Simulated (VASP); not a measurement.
# Zn (Immm) in VASP: a series of runs

Runs on Zn. Level: PBE. Tasks: single point.

All numbers are computed with VASP 6.6.1; they aren't measurements. Logs are shortened: lines on timing, memory, paths and dates and some standing lists are left out, and cuts for length are marked.

## Step 1: The cell of the first run

The structure is orthorhombic, space group Immm (No. 71). Conventional cell: a = 2.713 Å, b = 2.843 Å, c = 3.745 Å, α = 90.00°, β = 90.00°, γ = 90.00°. Within 3.6 Å of Zn (site symmetry mmm) lie 12 Zn at 2.71 to 2.84 Å.

## Step 2: Single point, PBE (engineering shear strain xy -0.0467, normal strain along z -0.0467)

INCAR

```
SYSTEM = Zn
  ALGO = Fast
  EDIFF = 1E-6
  ENCUT = 520
  GGA = PE
  ISIF = 2
  ISMEAR = 0
  LASPH = .True.
  LCHARG = .False.
  LREAL = .False.
  LWAVE = .False.
  NBANDS = 12
  NELM = 80
  PREC = Accurate
  SIGMA = 0.15
```

KPOINTS

```
k-points
0
Gamma
  20 20 20
  0 0 0
```

POSCAR

```
Zn
1.0
   -0.0458673236      1.9643393415      1.8726046943
    1.9643393415     -0.0458673236      1.8726046943
    1.9184720179      1.9184720179      0.0000000000
Zn
1
Direct
    0.0000000000      0.0000000000      0.0000000000
```

Potentials or basis: VASP PAW PBE potentials, release 64 (Zn).

Launch:

```console
> cat potpaw_PBE.64/Zn/POTCAR > POTCAR
> mpirun -np 1 vasp_std > vasp.out
```

OUTCAR:

```text
SYSTEM = Zn
   EDIFF = 1E-6
   ENCUT = 520
   GGA = PE
   ISIF = 2
   ISMEAR = 0
   LASPH = .True.
   LREAL = .False.
   NELM = 80
   PREC = Accurate

 ion  position               nearest neighbor table
   1  0.000  0.000  0.000-

  LATTYP: Found a body centered orthorhombic cell.
 ALAT       =     2.7131291467
 B/A-ratio  =     1.0478165156
 C/A-ratio  =     1.3804021799

  Lattice vectors:

 A1 = (   0.0458673236,  -1.9643393415,  -1.8726046943)
 A2 = (  -0.0458673236,   1.9643393415,  -1.8726046943)
 A3 = (   1.9643393415,  -0.0458673236,   1.8726046943)

Analysis of symmetry for initial positions (statically):
=====================================================================
 Subroutine PRICEL returns:
 Original cell was already a primitive cell.

 Routine SETGRP: Setting up the symmetry group for a
 body centered orthorhombic supercell.

 Subroutine GETGRP returns: Found  8 space group operations
 (whereof  8 operations were pure point group operations)
 out of a pool of  8 trial point group operations.

The static configuration has the point symmetry D_2h.

Analysis of symmetry for dynamics (positions and initial velocities):
=====================================================================
 Subroutine PRICEL returns:
 Original cell was already a primitive cell.

 Routine SETGRP: Setting up the symmetry group for a
 body centered orthorhombic supercell.

 Subroutine GETGRP returns: Found  8 space group operations
 (whereof  8 operations were pure point group operations)
 out of a pool of  8 trial point group operations.

The dynamic configuration has the point symmetry D_2h.

 Subroutine INISYM returns: Found  8 space group operations
 (whereof  8 operations are pure point group operations),
 and found     1 'primitive' translations

----------------------------------------------------------------------------------------

                                     Primitive cell

  volume of cell :      14.4435

  direct lattice vectors                    reciprocal lattice vectors
    -0.045867324  1.964339341  1.872604694    -0.248730645  0.248730645  0.267007768
     1.964339341 -0.045867324  1.872604694     0.248730645 -0.248730645  0.267007768
     1.918472018  1.918472018  0.000000000     0.260624078  0.260624078 -0.267007768

  length of vectors
     2.714292026  2.714292026  2.713129147     0.441618631  0.441618631  0.455129617

  position of ions in fractional coordinates (direct lattice)
     0.000000000  0.000000000  0.000000000

  ion indices of the primitive-cell ions
   primitive index   ion index
                 1           1

----------------------------------------------------------------------------------------

 KPOINTS: k-points

Automatic generation of k-mesh.
 Grid dimensions read from file:
 generate k-points for:   20   20   20

 Generating k-lattice:

  Cartesian coordinates                     Fractional coordinates (reciprocal lattice)
    -0.012436532  0.012436532  0.013350388     0.050000000  0.000000000  0.000000000
     0.012436532 -0.012436532  0.013350388     0.000000000  0.050000000  0.000000000
     0.013031204  0.013031204 -0.013350388     0.000000000  0.000000000  0.050000000

  Length of vectors
     0.022080932  0.022080932  0.022756481

  Shift w.r.t. Gamma in fractional coordinates (k-lattice)
     0.000000000  0.000000000  0.000000000

 Subroutine IBZKPT returns following result:
 ===========================================

 Found   1166 irreducible k-points:

 Following reciprocal coordinates:
            Coordinates               Weight
  0.000000  0.000000  0.000000      1.000000
  0.050000  0.000000  0.000000      4.000000
  0.100000 -0.000000  0.000000      4.000000
  0.150000  0.000000  0.000000      4.000000
  0.200000 -0.000000  0.000000      4.000000
  0.250000 -0.000000  0.000000      4.000000
[... 16 lines left out ...]
 -0.400000  0.050000  0.000000      4.000000
 -0.350000  0.050000  0.000000      4.000000
 [... further k-points ...]
   k-points           NKPTS =   1166   k-points in BZ     NKDIM =   1166   number of bands    NBANDS=     12
   number of dos      NEDOS =    301   number of ions     NIONS =      1
   total plane-waves  NPLWV =   8000
   dimension x,y,z NGX =    20 NGY =   20 NGZ =   20
   dimension x,y,z NGXF=    40 NGYF=   40 NGZF=   40
   ions per type =               1
   NGX,Y,Z   is equivalent  to a cutoff of  12.25, 12.25, 12.25 a.u.
   NGXF,Y,Z  is equivalent  to a cutoff of  24.50, 24.50, 24.51 a.u.
 SYSTEM =  Zn
   PREC   = accura    normal or accurate (medium, high low for compatibility)
   ISTART =      0    job   : 0-new  1-cont  2-samecut
   ICHARG =      2    charge: 1-file 2-atom 10-const
   ISPIN  =      1    spin polarized calculation?
   LNONCOLLINEAR =      F non collinear calculations
   LSORBIT =      F    spin-orbit coupling
   LASPH  =      T    aspherical Exc in radial PAW
   ENCUT  =  520.0 eV  38.22 Ry    6.18 a.u.   5.05  5.05  5.04*2*pi/ulx,y,z
   NELM   =     80;   NELMIN=  2; NELMDL= -5     # of ELM steps
   EDIFF  = 0.1E-05   stopping-criterion for ELM
   LREAL  =      F    real-space projection
   EDIFFG = 0.1E-04   stopping-criterion for IOM
   NSW    =      0    number of steps for IOM
   IBRION =     -1    ionic relax: 0-MD 1-quasi-New 2-CG
   NFREE  =      0    steps in history (QN), initial steepest desc. (CG)
   ISIF   =      2    stress and relaxation
   ISYM   =      2    0-nonsym 1-usesym 2-fastsym
   POTIM  = 0.5000    time-step for ionic-motion
   TEBEG  =    0.0;   TEEND  =   0.0 temperature during run
   PSTRESS=    0.0 pullay stress
   NELECT =      12.0000    total number of electrons
   NUPDOWN=      -1.0000    fix difference up-down
   EMIN   =  10.00;   EMAX   =-10.00  energy-range for DOS
   EFERMI =   0.00;   METHOD = LEGACY
   ISMEAR =     0;   SIGMA  =   0.15  broadening in eV -4-tet -1-fermi 0-gaus
   EFERMI_NEDOS =   21; number of points for ismear=-14 and -15
   IALGO  =     68    algorithm
   IMIX   =      4    mixing-type and parameters
     AMIX     =   0.40;   BMIX     =  1.00
     AMIX_MAG =   1.60;   BMIX_MAG =  1.00
  volume/ion in A,a.u.               =      14.44        97.47
  Fermi-wavevector in a.u.,A,eV,Ry     =   1.539021  2.908328 32.226555  2.368585
  Thomas-Fermi vector in A             =   2.645307
   LORBIT       =      0    0 simple, 1 ext, 2 COOP (PROOUT), +10 PAW based schemes
   GGA     = PE    functional components
   LHFCALC =     F    Hartree Fock is set to
   AEXX    =    0.0000 exact exchange contribution
   IVDW    =     0    specifies the selected vdW correction
   LEPSILON=     F    determine dielectric tensor
   LRPA    =     F    only Hartree local field effects (RPA)
 non-spin polarized calculation
 RMM-DIIS sequential band-by-band and
 Gauss-broadening in eV      SIGMA  =   0.15
  energy-cutoff  :      520.00
  volume of cell :       14.44
 maximum number of plane-waves:       405
   NGX = 11   NGY = 11   NGZ =  9

 number of electron      12.0000002 magnetization

 Free energy of the ion-electron system (eV)
  ---------------------------------------------------
  ext. energy  EPLUGINS =         0.00000000
  ---------------------------------------------------
  free energy    TOTEN  =        -1.07508581 eV

  energy without entropy =       -1.07180041  energy(sigma->0) =       -1.07344311

 E-fermi :   3.4558     XC(G=0): -11.8351

 val. band max:        3.4526263538   @ k =  -0.4000   0.3500   0.0500
 cond. band min:       3.4584182337   @ k =  -0.3500   0.4500   0.2500
 fundamental gap:      0.0057918799
 Fermi energy:         3.4558168354

 k-point     1 :       0.0000    0.0000    0.0000
  band No.  band energies     occupation
      1      -7.3130      2.00000
      2      -4.4197      2.00000
      3      -4.2899      2.00000
      4      -4.2430      2.00000
      5      -3.9549      2.00000
      6      -3.8384      2.00000
      7      21.5307      0.00000
      8      21.6442      0.00000
      9      23.4735      0.00000
     10      23.4745      0.00000
     11      24.2879      0.00000
     12      25.0388      0.00000

 k-point     2 :       0.0500    0.0000    0.0000
  band No.  band energies     occupation
      1      -7.2373      2.00000
      2      -4.4186      2.00000
      3      -4.2811      2.00000
      4      -4.2432      2.00000
      5      -3.9554      2.00000
      6      -3.8414      2.00000
      7      20.0146      0.00000
      8      21.4826      0.00000
      9      23.1235      0.00000
     10      23.3140      0.00000
     11      24.9673      0.00000
     12      26.2693      0.00000

 k-point     3 :       0.1000   -0.0000    0.0000
  band No.  band energies     occupation
      1      -7.0129      2.00000
      2      -4.4165      2.00000
      3      -4.2585      2.00000
      4      -4.2415      2.00000
      5      -3.9533      2.00000
      6      -3.8482      2.00000
      7      17.5878      0.00000
      8      21.2219      0.00000
      9      22.4438      0.00000
     10      23.0638      0.00000
     11      25.7417      0.00000
     12      27.5333      0.00000
[... 286 lines left out ...]
 k-point    23 :      -0.4000    0.0500    0.0000
  band No.  band energies     occupation
      1      -5.1285      2.00000
      2      -4.3047      2.00000
      3      -4.2879      2.00000
      4      -3.7161      2.00000
      5      -3.6162      2.00000
      6      -1.4476      2.00000
      7       4.0986      0.00000
      8      18.6648      0.00000
      9      19.5612      0.00000
     10      21.1153      0.00000
     11      23.4030      0.00000
     12      24.8707      0.00000

 k-point    24 :      -0.3500    0.0500    0.0000
  band No.  band energies     occupation
      1      -5.1477      2.00000
      2      -4.2858      2.00000
      3      -4.2686      2.00000
      4      -3.7613      2.00000
      5      -3.6861      2.00000
      6      -2.5527      2.00000
      7       5.9147      0.00000
      8      18.4054      0.00000
      9      20.1205      0.00000
     10      21.5449      0.00000
     11      23.5401      0.00000
     12      25.0196      0.00000

 [... further k-points ...]

------------------------ aborting loop because EDIFF is reached ----------------------------------------

  FORCE on cell =-STRESS in cart. coord.  units (eV):
  Direction    XX          YY          ZZ          XY          YZ          ZX
  --------------------------------------------------------------------------------------
  -------------------------------------------------------------------------------------
  Total        0.3310545      0.3310545      0.5149486     -0.0486236      0.0000000      0.0000000
  in kB       36.7229688     36.7229688     57.1218339     -5.3936815      0.0000000      0.0000000
  external PRESSURE =      43.5225905 kB  Pullay stress =       0.0000000 kB

 VOLUME and BASIS-vectors are now :
 -----------------------------------------------------------------------------
  energy-cutoff  :      520.00
  volume of cell :       14.44
      direct lattice vectors                 reciprocal lattice vectors
    -0.045867324  1.964339341  1.872604694    -0.248730645  0.248730645  0.267007768
     1.964339341 -0.045867324  1.872604694     0.248730645 -0.248730645  0.267007768
     1.918472018  1.918472018  0.000000000     0.260624078  0.260624078 -0.267007768

 POSITION                                       TOTAL-FORCE (eV/Angst)
 -----------------------------------------------------------------------------------
      0.00000      0.00000      0.00000         0.000000      0.000000      0.000000
 -----------------------------------------------------------------------------------
    total drift:                                0.000000      0.000000      0.000000

  FREE ENERGIE OF THE ION-ELECTRON SYSTEM (eV)
  ---------------------------------------------------
  free  energy   TOTEN  =        -1.0750858071 eV

  energy  without entropy=       -1.0718004131  energy(sigma->0) =       -1.07344311
```

It took 66 s on 1 thread of Intel Xeon 6975P-C (Granite Rapids), shared host; peak memory 0.29 GiB.

Results:

| Item | Value |
| --- | --- |
| Free energy | -1.0751 eV |
| Pressure | 4.4 GPa |
| Band gap on the k mesh | zero (bands 6 and 7 overlap by 3.66 eV) |

Stress tensor (GPa, compression positive):
```
 3.67 -0.54  0.00
-0.54  3.67  0.00
 0.00  0.00  5.71
```

Caveat: the cell differs from its parent crystal (engineering shear strain xy -0.0467, normal strain along z -0.0467); the cell stands under pressure.

## Step 3: Single point, PBE (engineering shear strain xy -0.0467, normal strain along z -0.0233)

INCAR

```
ALGO = Fast
EDIFF = 1E-7
ENCUT = 520
GGA = PE
ISIF = 2
ISMEAR = 0
LASPH = True
LCHARG = False
LREAL = False
LWAVE = False
NBANDS = 12
NELM = 60
PREC = Accurate
SIGMA = 0.15
```

KPOINTS

```
k-points
0
Gamma
  20 20 20
```

POSCAR

```
Zn
1.0
   -0.0458673236      1.9643393415      1.9185702348
    1.9643393415     -0.0458673236      1.9185702348
    1.9184720179      1.9184720179      0.0000000000
Zn
1
Direct
    0.0000000000      0.0000000000      0.0000000000
```

Potentials or basis: VASP PAW PBE potentials, release 64 (Zn).

Launch:

```console
> cat potpaw_PBE.64/Zn/POTCAR > POTCAR
> mpirun -np 1 vasp_std > vasp.out
```

OUTCAR:

```text
EDIFF = 1E-7
   ENCUT = 520
   GGA = PE
   ISIF = 2
   ISMEAR = 0
   LASPH = True
   LREAL = False
   NELM = 60
   PREC = Accurate

 ion  position               nearest neighbor table
   1  0.000  0.000  0.000-

  LATTYP: Found a body centered orthorhombic cell.
 ALAT       =     2.7131291467
 B/A-ratio  =     1.0478165156
 C/A-ratio  =     1.4142859636

  Lattice vectors:

 A1 = (   0.0458673236,  -1.9643393415,  -1.9185702348)
 A2 = (  -0.0458673236,   1.9643393415,  -1.9185702348)
[... 540 lines left out ...]
     12      24.6349      0.00000

 [... further k-points ...]

------------------------ aborting loop because EDIFF is reached ----------------------------------------

  FORCE on cell =-STRESS in cart. coord.  units (eV):
  Direction    XX          YY          ZZ          XY          YZ          ZX
  --------------------------------------------------------------------------------------
  -------------------------------------------------------------------------------------
  Total        0.1768021      0.1768021      0.2567770     -0.0237919      0.0000000      0.0000000
  in kB       19.1422961     19.1422961     27.8011590     -2.5759436      0.0000000      0.0000000
  external PRESSURE =      22.0285838 kB  Pullay stress =       0.0000000 kB

 VOLUME and BASIS-vectors are now :
 -----------------------------------------------------------------------------
  energy-cutoff  :      520.00
  volume of cell :       14.80
      direct lattice vectors                 reciprocal lattice vectors
    -0.045867324  1.964339341  1.918570235    -0.248730645  0.248730645  0.260610736
     1.964339341 -0.045867324  1.918570235     0.248730645 -0.248730645  0.260610736
     1.918472018  1.918472018  0.000000000     0.260624078  0.260624078 -0.260610736

 POSITION                                       TOTAL-FORCE (eV/Angst)
 -----------------------------------------------------------------------------------
      0.00000      0.00000      0.00000         0.000000      0.000000      0.000000
 -----------------------------------------------------------------------------------
    total drift:                                0.000000      0.000000      0.000000

  FREE ENERGIE OF THE ION-ELECTRON SYSTEM (eV)
  ---------------------------------------------------
  free  energy   TOTEN  =        -1.0845623422 eV

  energy  without entropy=       -1.0814107402  energy(sigma->0) =       -1.08298654
```

OSZICAR:

```text
N       E                     dE             d eps       ncg     rms          rms(c)
DAV:   1     0.421286248756E+02    0.42129E+02   -0.65786E+03 29028   0.159E+03
DAV:   2     0.368168349826E-01   -0.42092E+02   -0.39393E+02 28976   0.213E+02
DAV:   3    -0.118777731945E+01   -0.12246E+01   -0.12227E+01 32484   0.364E+01
DAV:   4    -0.119043705039E+01   -0.26597E-02   -0.26596E-02 30852   0.164E+00
DAV:   5    -0.119043897771E+01   -0.19273E-05   -0.19269E-05 32432   0.431E-02    0.296E+00
RMM:   6    -0.109168717628E+01    0.98752E-01   -0.24223E-01 34221   0.663E+00    0.228E+00
RMM:   7    -0.108716595507E+01    0.45212E-02   -0.75886E-03 35533   0.132E+00    0.111E+00
RMM:   8    -0.108458409189E+01    0.25819E-02   -0.17877E-03 32884   0.431E-01    0.570E-02
RMM:   9    -0.108458023708E+01    0.38548E-05   -0.46893E-04 36306   0.340E-01    0.681E-02
RMM:  10    -0.108456181458E+01    0.18423E-04   -0.60424E-05 36092   0.959E-02    0.706E-03
RMM:  11    -0.108456232641E+01   -0.51183E-06   -0.37297E-06 36023   0.244E-02    0.145E-03
RMM:  12    -0.108456234219E+01   -0.15781E-07   -0.10717E-07 24667   0.375E-03
   1 F= -.10845623E+01 E0= -.10829865E+01  d E =-.315160E-02
```

It took 64 s on 1 thread of Intel Xeon 6975P-C (Granite Rapids), shared host; peak memory 0.29 GiB.

What came out:

* Free energy: -1.0846 eV
* Pressure: 2.2 GPa
* Band gap on the k mesh: zero (bands 6 and 7 overlap by 3.71 eV)

Caveat: the cell differs from its parent crystal (engineering shear strain xy -0.0467, normal strain along z -0.0233).

(Continued in part 2 of 2.)
